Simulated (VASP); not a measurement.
# TaTl3P2 (P4mm) in VASP: single point with PBE

Aim: the single point of TaTl3P2 with PBE.

Everything below comes from runs of VASP 6.6.1. Logs are shortened: lines on timing, memory, paths and dates and some standing lists are left out, and cuts for length are marked.

### Step 1. The cell of the first run

It takes space group P4mm (No. 99, tetragonal). The conventional cell has a = 4.143 Å, b = 4.143 Å, c = 8.758 Å, α = 90.00°, β = 90.00°, γ = 90.00°. Within 3.0 Å of Ta (site symmetry 4mm) lie 5 P at 2.27 to 2.95 Å. Within 4.2 Å of Tl (site symmetry 2mm) lie 10 Tl at 2.93 to 4.14 Å and 4 P at 3.25 to 4.20 Å and 2 Ta at 3.51 Å. Within 4.2 Å of Tl (site symmetry 4mm) lie 5 P at 2.91 to 2.95 Å and 4 Ta at 3.91 Å and 8 Tl at 3.93 to 4.14 Å. Within 4.2 Å of P (site symmetry 4mm) lie 5 Tl at 2.91 to 3.25 Å and 4 Ta at 2.95 Å and 8 P at 3.92 to 4.14 Å. Within 3.0 Å of P (site symmetry 4mm) lie 1 Ta at 2.27 Å and 4 Tl at 2.95 Å.

### Step 2. Single point, PBE

File INCAR:

```
ALGO = Normal
EDIFF = 1E-6
ENCUT = 500
GGA = PE
GGA_COMPAT = False
ISIF = 2
ISMEAR = 0
LASPH = True
LCHARG = True
LELF = True
LREAL = False
LVHAR = True
LWAVE = False
NBANDS = 39
NELM = 120
PREC = Accurate
SIGMA = 0.2
```

File KPOINTS:

```
k-points
0
Gamma
  4 4 2
```

File POSCAR:

```
TaTl3P2
1.0
    4.1425613274      0.0000000000      0.0000000000
    0.0000000000      4.1425613274      0.0000000000
    0.0000000000      0.0000000000      8.7576998114
Ta Tl P
1 3 2
Direct
    0.5000000000      0.5000000000      0.6450786024
    0.0000000000      0.5000000000     -0.0314351768
    0.5000000000      0.0000000000     -0.0314351768
    0.0000000000      0.0000000000      0.3500182207
    0.0000000000      0.0000000000      0.6823959631
    0.5000000000      0.5000000000      0.3853775673
```

Potentials or basis: VASP PAW PBE potentials, release 64 (Ta_pv, Tl_d, P).

On the command line:

```bash
> cat potpaw_PBE.64/Ta_pv/POTCAR potpaw_PBE.64/Tl_d/POTCAR potpaw_PBE.64/P/POTCAR > POTCAR
> mpirun -np 1 vasp_std > vasp.out
```

OUTCAR:

```text
EDIFF = 1E-6
   ENCUT = 500
   GGA = PE
   ISIF = 2
   ISMEAR = 0
   LASPH = True
   LREAL = False
   NELM = 120
   PREC = Accurate

 ion  position               nearest neighbor table
   1  0.500  0.500  0.645-   6 2.27   5 2.95   5 2.95   5 2.95   5 2.95   2 3.51   2 3.51   3 3.51
                             3 3.51
   2  0.000  0.500  0.969-   3 2.93   3 2.93   3 2.93   3 2.93   5 3.25   5 3.25   1 3.51   1 3.51
                             4 3.93   4 3.93
   3  0.500  0.000  0.969-   2 2.93   2 2.93   2 2.93   2 2.93   5 3.25   5 3.25   1 3.51   1 3.51
                             4 3.93   4 3.93
   4  0.000  0.000  0.350-   5 2.91   6 2.95   6 2.95   6 2.95   6 2.95   2 3.93   3 3.93   3 3.93
                             2 3.93
   5  0.000  0.000  0.682-   4 2.91   1 2.95   1 2.95   1 2.95   1 2.95   2 3.25   2 3.25   3 3.25
                             3 3.25
   6  0.500  0.500  0.385-   1 2.27   4 2.95   4 2.95   4 2.95   4 2.95

  LATTYP: Found a simple tetragonal cell.
 ALAT       =     4.1425613274
 C/A-ratio  =     2.1140784938

  Lattice vectors:

 A1 = (   4.1425613274,   0.0000000000,   0.0000000000)
 A2 = (   0.0000000000,   4.1425613274,   0.0000000000)
 A3 = (   0.0000000000,   0.0000000000,   8.7576998114)

Analysis of symmetry for initial positions (statically):
=====================================================================
 Subroutine PRICEL returns:
 Original cell was already a primitive cell.

 Routine SETGRP: Setting up the symmetry group for a
 simple tetragonal supercell.

 Subroutine GETGRP returns: Found  8 space group operations
 (whereof  8 operations were pure point group operations)
 out of a pool of 16 trial point group operations.

The static configuration has the point symmetry C_4v.

Analysis of symmetry for dynamics (positions and initial velocities):
=====================================================================
 Subroutine PRICEL returns:
 Original cell was already a primitive cell.

 Routine SETGRP: Setting up the symmetry group for a
 simple tetragonal supercell.

 Subroutine GETGRP returns: Found  8 space group operations
 (whereof  8 operations were pure point group operations)
 out of a pool of 16 trial point group operations.

The dynamic configuration has the point symmetry C_4v.

 Subroutine INISYM returns: Found  8 space group operations
 (whereof  8 operations are pure point group operations),
 and found     1 'primitive' translations
[... 90 lines left out ...]
   EDIFF  = 0.1E-05   stopping-criterion for ELM
   LREAL  =      F    real-space projection
   EDIFFG = 0.1E-04   stopping-criterion for IOM
   NSW    =      0    number of steps for IOM
   IBRION =     -1    ionic relax: 0-MD 1-quasi-New 2-CG
   NFREE  =      0    steps in history (QN), initial steepest desc. (CG)
   ISIF   =      2    stress and relaxation
   ISYM   =      2    0-nonsym 1-usesym 2-fastsym
   POTIM  = 0.5000    time-step for ionic-motion
   TEBEG  =    0.0;   TEEND  =   0.0 temperature during run
   PSTRESS=    0.0 pullay stress
   NELECT =      60.0000    total number of electrons
   NUPDOWN=      -1.0000    fix difference up-down
   EMIN   =  10.00;   EMAX   =-10.00  energy-range for DOS
   EFERMI =   0.00;   METHOD = LEGACY
   ISMEAR =     0;   SIGMA  =   0.20  broadening in eV -4-tet -1-fermi 0-gaus
   EFERMI_NEDOS =   21; number of points for ismear=-14 and -15
   IALGO  =     38    algorithm
   IMIX   =      4    mixing-type and parameters
     AMIX     =   0.40;   BMIX     =  1.00
     AMIX_MAG =   1.60;   BMIX_MAG =  1.00
  volume/ion in A,a.u.               =      25.05       169.03
  Fermi-wavevector in a.u.,A,eV,Ry     =   1.205450  2.277971 19.770764  1.453110
  Thomas-Fermi vector in A             =   2.341146
   LORBIT       =      0    0 simple, 1 ext, 2 COOP (PROOUT), +10 PAW based schemes
   GGA     = PE    functional components
   LHFCALC =     F    Hartree Fock is set to
   AEXX    =    0.0000 exact exchange contribution
   IVDW    =     0    specifies the selected vdW correction
   LEPSILON=     F    determine dielectric tensor
   LRPA    =     F    only Hartree local field effects (RPA)
 non-spin polarized calculation
 Gauss-broadening in eV      SIGMA  =   0.20
  energy-cutoff  :      500.00
  volume of cell :      150.29
 maximum number of plane-waves:      3832
   NGX = 15   NGY = 15   NGZ = 31

 number of electron      59.9999977 magnetization

 Free energy of the ion-electron system (eV)
  ---------------------------------------------------
  ext. energy  EPLUGINS =         0.00000000
  ---------------------------------------------------
  free energy    TOTEN  =       -27.06266238 eV

  energy without entropy =      -26.99747785  energy(sigma->0) =      -27.03007012

 E-fermi :   5.9707     XC(G=0): -10.1423

 val. band max:        5.9692792750   @ k =   0.5000   0.5000   0.5000
 cond. band min:       5.9798416410   @ k =   0.0000   0.0000   0.0000
 fundamental gap:      0.0105623660
 Fermi energy:         5.9706792363

 k-point     1 :       0.0000    0.0000    0.0000
  band No.  band energies     occupation
      1     -29.5606      2.00000
      2     -29.5606      2.00000
      3     -29.3924      2.00000
      4      -6.9162      2.00000
      5      -6.5851      2.00000
      6      -6.4656      2.00000
[... 493 lines left out ...]
     38       9.7552      0.00000
     39       9.7552      0.00000

------------------------ aborting loop because EDIFF is reached ----------------------------------------

  FORCE on cell =-STRESS in cart. coord.  units (eV):
  Direction    XX          YY          ZZ          XY          YZ          ZX
  --------------------------------------------------------------------------------------
  -------------------------------------------------------------------------------------
  Total       -0.1626816     -0.1626816      0.4607141      0.0000000      0.0000000      0.0000000
  in kB       -1.7342874     -1.7342874      4.9114999      0.0000000      0.0000000      0.0000000
  external PRESSURE =       0.4809751 kB  Pullay stress =       0.0000000 kB

 VOLUME and BASIS-vectors are now :
 -----------------------------------------------------------------------------
  energy-cutoff  :      500.00
  volume of cell :      150.29
      direct lattice vectors                 reciprocal lattice vectors
     4.142561327  0.000000000  0.000000000     0.241396547  0.000000000  0.000000000
     0.000000000  4.142561327  0.000000000     0.000000000  0.241396547  0.000000000
     0.000000000  0.000000000  8.757699811     0.000000000  0.000000000  0.114185234

 POSITION                                       TOTAL-FORCE (eV/Angst)
 -----------------------------------------------------------------------------------
      2.07128      2.07128      5.64940        -0.000000      0.000000      0.002297
      0.00000      2.07128      8.48240        -0.000000     -0.000000     -0.000429
      2.07128      0.00000      8.48240         0.000000     -0.000000     -0.000429
      0.00000      0.00000      3.06535         0.000000      0.000000     -0.003684
      0.00000      0.00000      5.97622        -0.000000     -0.000000     -0.044771
      2.07128      2.07128      3.37502        -0.000000     -0.000000      0.047016
 -----------------------------------------------------------------------------------
    total drift:                                0.000000      0.000000     -0.000668

  FREE ENERGIE OF THE ION-ELECTRON SYSTEM (eV)
  ---------------------------------------------------
  free  energy   TOTEN  =       -27.0626623796 eV

  energy  without entropy=      -26.9974778517  energy(sigma->0) =      -27.03007012
```

OSZICAR:

```text
N       E                     dE             d eps       ncg     rms          rms(c)
DAV:   1     0.369056469340E+03    0.36906E+03   -0.30474E+04   936   0.139E+03
DAV:   2    -0.140608842003E+02   -0.38312E+03   -0.37214E+03  1036   0.337E+02
DAV:   3    -0.294102076069E+02   -0.15349E+02   -0.14996E+02  1107   0.563E+01
DAV:   4    -0.296787581659E+02   -0.26855E+00   -0.26715E+00  1020   0.705E+00
DAV:   5    -0.296841426391E+02   -0.53845E-02   -0.53826E-02  1131   0.971E-01    0.139E+01
DAV:   6    -0.277739346213E+02    0.19102E+01   -0.15647E+01  1064   0.126E+01    0.670E+00
DAV:   7    -0.272196296370E+02    0.55430E+00   -0.50796E+00  1077   0.727E+00    0.557E+00
DAV:   8    -0.270639807076E+02    0.15565E+00   -0.57245E-01  1020   0.272E+00    0.202E+00
DAV:   9    -0.270662297479E+02   -0.22490E-02   -0.88861E-02  1095   0.105E+00    0.586E-01
DAV:  10    -0.270628219158E+02    0.34078E-02   -0.19851E-02  1049   0.524E-01    0.338E-01
DAV:  11    -0.270626591829E+02    0.16273E-03   -0.23027E-03  1064   0.184E-01    0.735E-02
DAV:  12    -0.270626551880E+02    0.39949E-05   -0.18769E-04  1034   0.616E-02    0.304E-02
DAV:  13    -0.270626620062E+02   -0.68182E-05   -0.26141E-05  1070   0.243E-02    0.636E-03
DAV:  14    -0.270626623796E+02   -0.37337E-06   -0.23898E-06   843   0.801E-03
   1 F= -.27062662E+02 E0= -.27030070E+02  d E =-.651845E-01
```

stdout:

```text
POSCAR found type information on POSCAR TaTlP
 POSCAR found :  3 types and       6 ions
 scaLAPACK will be used
 LDA part: xc-table for (Slater+PW92), standard interpolation
 POSCAR, INCAR and KPOINTS ok, starting setup
 FFT: planning ... GRIDC
 FFT: planning ... GRID_SOFT
 FFT: planning ... GRID
 WAVECAR not read
 entering main loop
```

Run time: 42 s. Hardware: 1 thread of Intel Xeon 8481C, shared host; peak memory 0.26 GiB.

What came out:

```yaml
Free_energy: -27.0627 eV
Pressure: 0.0 GPa
Largest_force: 0.047 eV/Å
Band_gap_on_the_k_mesh: zero (bands 30 and 31 overlap by 1.45 eV)
```

Forces on the atoms (eV/Å):
```
Ta   0.000  0.000  0.002
Tl   0.000  0.000  0.000
Tl   0.000  0.000  0.000
Tl   0.000  0.000 -0.004
P    0.000  0.000 -0.045
P    0.000  0.000  0.047
```

Stress tensor (GPa, compression positive):
```
-0.17  0.00  0.00
 0.00 -0.17  0.00
 0.00  0.00  0.49
```

Levels at points of the mesh, in eV from the Fermi level:
```
           k point  band 27  band 28  band 29  band 30  band 31  band 32  band 33  band 34
(0.00, 0.00, 0.00)    -1.90    -1.90    -1.50    -0.39     0.01     0.43     0.61     0.61
(0.50, 0.00, 0.00)    -1.51    -1.25    -0.07     0.69     0.75     0.97     1.30     2.72
(0.50, 0.50, 0.00)    -3.23    -2.79    -2.79    -2.31     0.36     0.45     0.61     0.61
(0.00, 0.00, 0.50)    -1.92    -1.92    -1.76    -0.41     0.01     0.35     0.95     0.95
(0.50, 0.00, 0.50)    -2.49    -1.27     0.09     0.15     0.86     1.43     1.90     2.64
(0.50, 0.50, 0.50)    -2.75    -2.44    -2.44    -1.56    -0.77     0.00     0.00     0.37
```

Caveat: the k points lie up to 0.38 Å⁻¹ apart, too coarse for converged energies and pressures of a metal; spin-orbit coupling is left out, which moves the levels of the heavy elements.
